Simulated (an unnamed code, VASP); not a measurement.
## La in VASP and in the unnamed code

INCAR

```
ALGO = Normal ; EDIFF = 1E-6
ENCUT = 520 ; GGA = CA
ISIF = 2 ; ISMEAR = 1
LASPH = T ; LCHARG = F
LREAL = F ; LWAVE = F
NBANDS = 30 ; NELM = 80
PREC = Accurate ; SIGMA = 0.03
```

KPOINTS

```
k-points
0
Gamma
  10 10 3
```

Contents of POSCAR:

```
La
1.0
    3.5996230182      0.0000000000      0.0000000000
   -1.7998115091      3.1173649778      0.0000000000
    0.0000000000      0.0000000000     11.5524372057
La
4
Direct
    0.0000000000      1.0000000000      0.0000000000
    1.0000000000      1.0000000000      0.5000000000
    0.3333333333      0.6666666667      0.7500000000
    0.6666666667      0.3333333333      0.2500000000
```

Input for the unnamed code:

```yaml
crystal:
  lattice:
    - [3.5996230182, 0.0, 0.0]
    - [-1.7998115091, 3.1173649778, 0.0]
    - [0.0, 0.0, 11.5524372057]
  atoms:
    - { symbol: La, position: [0.0, 1.0, 0.0] }
    - { symbol: La, position: [1.0, 1.0, 0.5] }
    - { symbol: La, position: [0.3333333333, 0.6666666667, 0.75] }
    - { symbol: La, position: [0.6666666667, 0.3333333333, 0.25] }
hamiltonian:
  xc: lda
  pseudopotentials:
    kind: paw
    paw:
      La: "pseudopotentials/La.paw"
basis:
  ecutwfc: 420
  fft_grid_basis: typed
kpoints:
  mp_grid: { grid: [10, 10, 3], shift: [0, 0, 0] }
magnetization:
  spin_polarized: false
scf:
  occupations: { method: cold, width: 0.03 }
  lower_state_search: "off"
output:
  stress: true
  write_density: true
  write_potential: true
  elf: true
  volumetric_format: npy
```

Alike in both runs: task single point; functional LDA; k mesh 10 × 10 × 3; no spin polarisation.

|  | VASP | unnamed code |
| --- | --- | --- |
| version | VASP 6.6.1 | unnamed code |
| potentials or method | VASP PAW LDA potentials, release 64 (La) | plane waves (420 eV) with PAW, scalar-relativistic |
| plane-wave cutoff (eV) | 520 | 420 |
| occupations | methfessel-paxton of order 1, width 0.03 eV | cold, width 0.03 eV |
| valence electrons in the cell | 44 | 44 |

The unnamed code gave:

```
pressure (GPa)                                                : -0.1
traceless stress, the component that is largest in VASP (GPa) : -0.06
```

**Question.** What did VASP give for the same quantities?

**Answer.** Pressure (GPa): -0.2; traceless stress, the component that is largest in VASP (GPa): -0.04.

The unnamed code warns that its potentials were made for another functional, while VASP's fit it. LDA's correlation is that of Perdew and Zunger in VASP and of Perdew and Wang (1992) in the unnamed code.

Neither program's run includes spin-orbit coupling.

Run times:

|  | VASP | unnamed code |
| --- | --- | --- |
| wall time | not given | 5.6 s |
| run on | 1 core | 2 threads |
| processor | Intel Xeon 8259CL | Arm Neoverse V1 |
| launch command | `mpirun -np 1 vasp_std > vasp.out` | `dft run input.yaml --threads 2 --pin off --max-ram 5120MiB --backend cpu --events-out ev --progress --plain --runs-dir out` |

Each run was timed once on a host shared with other jobs, which can slow it. A run may also have computed things that aren't shown. The unnamed code was a development build.
